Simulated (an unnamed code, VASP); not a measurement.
Two plane-wave programs on Cs2BeVF6

```
F Be V Cs
1.0
     0.00000    4.30980    4.30980
     4.30980    0.00000    4.30980
     4.30980    4.30980    0.00000
F Be V Cs
6 1 1 2
Direct
  0.78500 0.21500 0.21500
  0.21500 0.78500 0.21500
  0.21500 0.78500 0.78500
  0.78500 0.21500 0.78500
  0.21500 0.21500 0.78500
  0.78500 0.78500 0.21500
  0.50000 0.50000 0.50000
  0.00000 0.00000 0.00000
  0.25000 0.25000 0.25000
  0.75000 0.75000 0.75000
```

Alike in both runs: task single point; functional r2SCAN; k mesh 4 × 4 × 4; no spin polarisation.

```csv
,VASP,unnamed code
version,VASP 6.6.1,unnamed code
potentials or method,"VASP PAW PBE potentials, release 64 (F, Be, V_sv, Cs_sv)",PAW plane waves
plane-wave cutoff (eV),520,500
occupations,"fermi-dirac, width 0.1 eV",fermi-dirac
valence electrons in the cell,75,75
```

The unnamed code gave:

- gap on the k mesh at the Fermi level (eV): none
- pressure (GPa): 7.6
- rms of the force components (eV/Å): 0.385

Q: What did VASP give for the same quantities?

A: gap on the k mesh at the Fermi level (eV): none; pressure (GPa): 8.1; rms of the force components (eV/Å): 0.453.

VASP's potentials were made for PBE, not for r2SCAN. Atom by atom the forces differ by 0.068 eV/Å (rms over components). A gap of «none» marks a metal or a gap that the smearing closes.

Spin-orbit coupling is off throughout.
